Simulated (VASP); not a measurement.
# Ga7Sb7H4 in VASP: single point with PBEsol

Aim: the single point of Ga7Sb7H4 with PBEsol.

Everything below comes from runs of VASP 6.6.1. Logs are shortened: lines on timing, memory, paths and dates and some standing lists are left out, and cuts for length are marked.

## (1) The cell of the first run

The cell holds a wire or tube with vacuum around it, 18 atoms: a = 24.800 Å, b = 10.000 Å, c = 7.466 Å, α = 90.00°, β = 90.00°, γ = 90.00°.

## (2) Single point, PBEsol

INCAR reads:

```
SYSTEM = Ga7Sb7H4
PREC = Accurate
ENCUT = 520
EDIFF = 1E-6
ISMEAR = 0
SIGMA = 0.05
LREAL = Auto
LASPH = .True.
NELM = 80
ALGO = Normal
ISIF = 2
LWAVE = .False.
LCHARG = .False.
GGA = PS
NBANDS = 80
```

KPOINTS reads:

```
Automatic mesh
0
Gamma
  1 1 5
  0 0 0
```

POSCAR reads:

```
Ga7Sb7H4
1.0
   24.8000000000      0.0000000000      0.0000000000
    0.0000000000     10.0000000000      0.0000000000
    0.0000000000      0.0000000000      7.4659244539
Ga Sb H
7 7 4
Direct
    0.7607129129      0.4661350181      0.3333333333
    0.5869043043      0.4661350181      0.3333333333
    0.6738086086      0.4661350181      0.8333333333
    0.4130956957      0.4661350181      0.3333333333
    0.5000000000      0.4661350181      0.8333333333
    0.2392870871      0.4661350181      0.3333333333
    0.3261913914      0.4661350181      0.8333333333
    0.6738086086      0.5338649819      0.1666666667
    0.7607129129      0.5338649819      0.6666666667
    0.5000000000      0.5338649819      0.1666666667
    0.5869043043      0.5338649819      0.6666666667
    0.3261913914      0.5338649819      0.1666666667
    0.4130956957      0.5338649819      0.6666666667
    0.2392870871      0.5338649819      0.6666666667
    0.8136137439      0.5073639468      0.2318791507
    0.1863862561      0.5073639468      0.2318791507
    0.8183310154      0.4889595882      0.7771677191
    0.1816689846      0.4889595882      0.7771677191
```

Potentials or basis: VASP PAW PBE potentials, release 64 (Ga_d, Sb, H).

Launch:

```console
$ cat potpaw_PBE.64/Ga_d/POTCAR potpaw_PBE.64/Sb/POTCAR potpaw_PBE.64/H/POTCAR > POTCAR
$ mpirun -np 1 vasp_std > vasp.out
```

OUTCAR:

```text
SYSTEM = Ga7Sb7H4
   PREC = Accurate
   ENCUT = 520
   EDIFF = 1E-6
   ISMEAR = 0
   LREAL = Auto
   LASPH = .True.
   NELM = 80
   ISIF = 2
   GGA = PS

 ion  position               nearest neighbor table
   1  0.761  0.466  0.333-  15 1.57   8 2.58   9 2.58
   2  0.587  0.466  0.333-   8 2.58  10 2.58  11 2.58
   3  0.674  0.466  0.833-   9 2.58  11 2.58   8 2.58
   4  0.413  0.466  0.333-  10 2.58  12 2.58  13 2.58
   5  0.500  0.466  0.833-  11 2.58  13 2.58  10 2.58
   6  0.239  0.466  0.333-  16 1.57  12 2.58  14 2.58
   7  0.326  0.466  0.833-  13 2.58  14 2.58  12 2.58
   8  0.674  0.534  0.167-   1 2.58   2 2.58   3 2.58
   9  0.761  0.534  0.667-  17 1.71   3 2.58   1 2.58
  10  0.500  0.534  0.167-   2 2.58   4 2.58   5 2.58
  11  0.587  0.534  0.667-   3 2.58   5 2.58   2 2.58
  12  0.326  0.534  0.167-   4 2.58   6 2.58   7 2.58
  13  0.413  0.534  0.667-   5 2.58   7 2.58   4 2.58
  14  0.239  0.534  0.667-  18 1.71   7 2.58   6 2.58
  15  0.814  0.507  0.232-   1 1.57
  16  0.186  0.507  0.232-   6 1.57
  17  0.818  0.489  0.777-   9 1.71
  18  0.182  0.489  0.777-  14 1.71

  LATTYP: Found a simple orthorhombic cell.
 ALAT       =     7.4659244539
 B/A-ratio  =     1.3394188572
 C/A-ratio  =     3.3217587659

  Lattice vectors:

 A1 = (   0.0000000000,   0.0000000000,  -7.4659244539)
 A2 = (   0.0000000000,  10.0000000000,   0.0000000000)
 A3 = (  24.8000000000,   0.0000000000,   0.0000000000)

Analysis of symmetry for initial positions (statically):
=====================================================================
 Subroutine PRICEL returns:
 Original cell was already a primitive cell.

 Routine SETGRP: Setting up the symmetry group for a
 simple orthorhombic supercell.

 Subroutine GETGRP returns: Found  2 space group operations
 (whereof  2 operations were pure point group operations)
 out of a pool of  8 trial point group operations.

The static configuration has the point symmetry C_1h.

Analysis of symmetry for dynamics (positions and initial velocities):
=====================================================================
 Subroutine PRICEL returns:
 Original cell was already a primitive cell.

 Routine SETGRP: Setting up the symmetry group for a
 simple orthorhombic supercell.

 Subroutine GETGRP returns: Found  2 space group operations
 (whereof  2 operations were pure point group operations)
 out of a pool of  8 trial point group operations.

[... 114 lines left out ...]
   IBRION =     -1    ionic relax: 0-MD 1-quasi-New 2-CG
   NFREE  =      0    steps in history (QN), initial steepest desc. (CG)
   ISIF   =      2    stress and relaxation
   ISYM   =      2    0-nonsym 1-usesym 2-fastsym
   POTIM  = 0.5000    time-step for ionic-motion
   TEBEG  =    0.0;   TEEND  =   0.0 temperature during run
   PSTRESS=    0.0 pullay stress
   NELECT =     130.0000    total number of electrons
   NUPDOWN=      -1.0000    fix difference up-down
   EMIN   =  10.00;   EMAX   =-10.00  energy-range for DOS
   EFERMI =   0.00;   METHOD = LEGACY
   ISMEAR =     0;   SIGMA  =   0.05  broadening in eV -4-tet -1-fermi 0-gaus
   EFERMI_NEDOS =   21; number of points for ismear=-14 and -15
   IALGO  =     38    algorithm
   IMIX   =      4    mixing-type and parameters
     AMIX     =   0.40;   BMIX     =  1.00
     AMIX_MAG =   1.60;   BMIX_MAG =  1.00
  volume/ion in A,a.u.               =     102.86       694.16
  Fermi-wavevector in a.u.,A,eV,Ry     =   0.675374  1.276271  6.206022  0.456130
  Thomas-Fermi vector in A             =   1.752371
   LORBIT       =      0    0 simple, 1 ext, 2 COOP (PROOUT), +10 PAW based schemes
   GGA     = PS    functional components
   LHFCALC =     F    Hartree Fock is set to
   AEXX    =    0.0000 exact exchange contribution
   IVDW    =     0    specifies the selected vdW correction
   LEPSILON=     F    determine dielectric tensor
   LRPA    =     F    only Hartree local field effects (RPA)
 non-spin polarized calculation
 Gauss-broadening in eV      SIGMA  =   0.05
  energy-cutoff  :      520.00
  volume of cell :     1851.55
 maximum number of plane-waves:     49895
 NGX is ok and might be reduce to   192
   NGX = 93   NGY = 37   NGZ = 27

 number of electron     129.9999989 magnetization

 Free energy of the ion-electron system (eV)
  ---------------------------------------------------
  ext. energy  EPLUGINS =         0.00000000
  ---------------------------------------------------
  free energy    TOTEN  =       -61.40412007 eV

  energy without entropy =      -61.40412007  energy(sigma->0) =      -61.40412007

 E-fermi :  -2.7554     XC(G=0):  -3.0412

 val. band max:       -3.0357316675   @ k =   0.0000   0.0000   0.0000
 cond. band min:      -1.6063604725   @ k =   0.0000   0.0000   0.0000
 fundamental gap:      1.4293711950
 Fermi energy:        -2.7553890587

 k-point     1 :       0.0000    0.0000    0.0000
  band No.  band energies     occupation
      1     -17.5589      2.00000
      2     -17.5511      2.00000
      3     -17.5461      2.00000
      4     -17.5321      2.00000
      5     -17.5302      2.00000
      6     -17.5222      2.00000
[... 229 lines left out ...]
     76       0.0917      0.00000
     77       0.2091      0.00000
 [bands above 77 left out]

------------------------ aborting loop because EDIFF is reached ----------------------------------------

  FORCE on cell =-STRESS in cart. coord.  units (eV):
  Direction    XX          YY          ZZ          XY          YZ          ZX
  --------------------------------------------------------------------------------------
  -------------------------------------------------------------------------------------
  Total       -1.3145147      0.0865681     -1.1362713      0.0000000     -0.2022144      0.0000000
  in kB       -1.1374721      0.0749089     -0.9832350      0.0000000     -0.1749796      0.0000000
  external PRESSURE =      -0.6819327 kB  Pullay stress =       0.0000000 kB

 VOLUME and BASIS-vectors are now :
 -----------------------------------------------------------------------------
  energy-cutoff  :      520.00
  volume of cell :     1851.55
      direct lattice vectors                 reciprocal lattice vectors
    24.800000000  0.000000000  0.000000000     0.040322581  0.000000000  0.000000000
     0.000000000 10.000000000  0.000000000     0.000000000  0.100000000  0.000000000
     0.000000000  0.000000000  7.465924454     0.000000000  0.000000000  0.133941886

 POSITION                                       TOTAL-FORCE (eV/Angst)
 -----------------------------------------------------------------------------------
     18.86568      4.66135      2.48864         0.047918      0.410909      0.108160
     14.55523      4.66135      2.48864         0.037624      0.014825     -0.071516
     16.71045      4.66135      6.22160         0.137276     -0.083907      0.066640
     10.24477      4.66135      2.48864        -0.037624      0.014825     -0.071516
     12.40000      4.66135      6.22160         0.000000     -0.034034      0.072106
      5.93432      4.66135      2.48864        -0.047918      0.410909      0.108160
[... 10 lines left out ...]
     20.29461      4.88960      5.80228         0.018929     -0.316857      0.033570
      4.50539      4.88960      5.80228        -0.018929     -0.316857      0.033570
 -----------------------------------------------------------------------------------
    total drift:                                0.000000      0.018628      0.008228

  FREE ENERGIE OF THE ION-ELECTRON SYSTEM (eV)
  ---------------------------------------------------
  free  energy   TOTEN  =       -61.4041200739 eV

  energy  without entropy=      -61.4041200739  energy(sigma->0) =      -61.40412007
```

OSZICAR:

```text
N       E                     dE             d eps       ncg     rms          rms(c)
DAV:   1     0.784956475699E+03    0.78496E+03   -0.49256E+04   608   0.126E+03
DAV:   2     0.178473751608E+02   -0.76711E+03   -0.74719E+03   648   0.273E+02
DAV:   3    -0.593822712378E+02   -0.77230E+02   -0.76634E+02   552   0.914E+01
[... 16 lines left out ...]
DAV:  20    -0.614041016438E+02   -0.84685E-04   -0.38981E-06   408   0.729E-03    0.574E-04
DAV:  21    -0.614041129172E+02   -0.11273E-04   -0.38319E-07   384   0.331E-03    0.355E-04
DAV:  22    -0.614041185927E+02   -0.56755E-05   -0.35960E-07   336   0.328E-03    0.248E-04
DAV:  23    -0.614041197716E+02   -0.11789E-05   -0.18794E-07   376   0.215E-03    0.113E-04
DAV:  24    -0.614041200739E+02   -0.30235E-06   -0.95899E-08   328   0.119E-03
   1 F= -.61404120E+02 E0= -.61404120E+02  d E =-.125488E-15
```

It took 10 min on 1 thread of AMD EPYC 9R45 (Zen 5), shared host; peak memory 1.6 GiB.

Results:

| Item | Value |
| --- | --- |
| Free energy | -61.4041 eV |
| Largest force | 0.588 eV/Å |
| Band gap on the k mesh | 1.43 eV |

Forces on the atoms (eV/Å):
```
Ga   0.048  0.411  0.108
Ga   0.038  0.015 -0.072
Ga   0.137 -0.084  0.067
Ga  -0.038  0.015 -0.072
Ga   0.000 -0.034  0.072
Ga  -0.048  0.411  0.108
Ga  -0.137 -0.084  0.067
Sb  -0.002 -0.080  0.219
Sb  -0.347  0.334 -0.338
Sb   0.000  0.007  0.042
Sb   0.042  0.040 -0.032
Sb   0.002 -0.080  0.219
Sb  -0.042  0.040 -0.032
Sb   0.347  0.334 -0.338
H    0.052 -0.305 -0.043
H   -0.052 -0.305 -0.043
H    0.019 -0.317  0.034
H   -0.019 -0.317  0.034
```

Levels at points of the mesh, in eV from the valence-band top:
```csv
k point,band 62,band 63,band 64,band 65,band 66,band 67,band 68,band 69
"(0.00, 0.00, 0.00)",-0.35,-0.19,-0.05,0.00,1.43,1.44,1.46,1.65
```

Caveat: the PAW data sets were made with another functional, which shifts forces and pressure a little; spin-orbit coupling is left out, which moves the levels of the heavy elements.
